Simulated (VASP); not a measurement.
Input of a VASP 6.6.1 run:

Contents of INCAR:

```
SYSTEM = MoSeS
PREC     = Accurate       ! precision mode
ENCUT    = 400            ! plane-wave cutoff, eV
EDIFF    = 1E-6           ! SCF threshold, eV
ISMEAR   = 0              ! smearing method
SIGMA    = 0.04           ! smearing width, eV
LREAL    = .FALSE.        ! projectors in reciprocal space
LASPH    = .TRUE.         ! aspherical terms in the spheres
NELM     = 120            ! most SCF steps
ALGO     = Normal         ! electronic algorithm
ISIF     = 2              ! what is computed and relaxed
LWAVE    = .FALSE.        ! write WAVECAR
LCHARG   = .FALSE.        ! write CHGCAR
LDIPOL   = .TRUE.       
IDIPOL   = 3            
DIPOL    = 0.5 0.5 0.619
GGA      = PS             ! functional
IVDW     = 12             ! dispersion correction
NBANDS   = 20             ! bands
GGA_COMPAT= .FALSE.      
NELMDL   = -8
```

The input KPOINTS:

```
regular mesh
0
G
  12 12 1
  0 0 0
```

POSCAR

```
MoSeS
1.0
    3.1497305577      0.0000000000      0.0000000000
   -1.5748652788      2.7277466780      0.0000000000
    0.0000000000      0.0000000000     24.5400000000
S Mo Se
1 1 1
Direct
    0.0000000000      0.0000000000      0.5535551126
    0.3333333333      0.6666666667      0.6160550580
    0.0000000000      0.0000000000      0.6859140749
```

Potentials or basis: VASP PAW PBE potentials, release 64 (S, Mo_sv, Se).

Launch:

```bash
$ cat potpaw_PBE.64/S/POTCAR potpaw_PBE.64/Mo_sv/POTCAR potpaw_PBE.64/Se/POTCAR > POTCAR
$ mpirun -np 1 vasp_std > vasp.out
```

Q: What does it give for the dispersion energy per atom?

A: -0.275 eV.

Q: What does it give for the largest force?

A: 0.122 eV/Å.

Q: Predict the band gap on the k mesh.

A: 1.69 eV (least direct gap 1.90 eV).

Forces in eV/Å, atoms in the order of the input:
```
S    0.000  0.000 -0.122
Mo   0.000  0.000  0.061
Se   0.000  0.000  0.060
```

Caveat: the PAW data sets were made with another functional, which shifts forces and pressure a little.

Timing: the PBEsol+D3(BJ) single point behind this (3 atoms in its input) took 1.7 min of wall time on one MPI rank of Intel Xeon Platinum 8488C (Sapphire Rapids). The host was shared with other jobs.
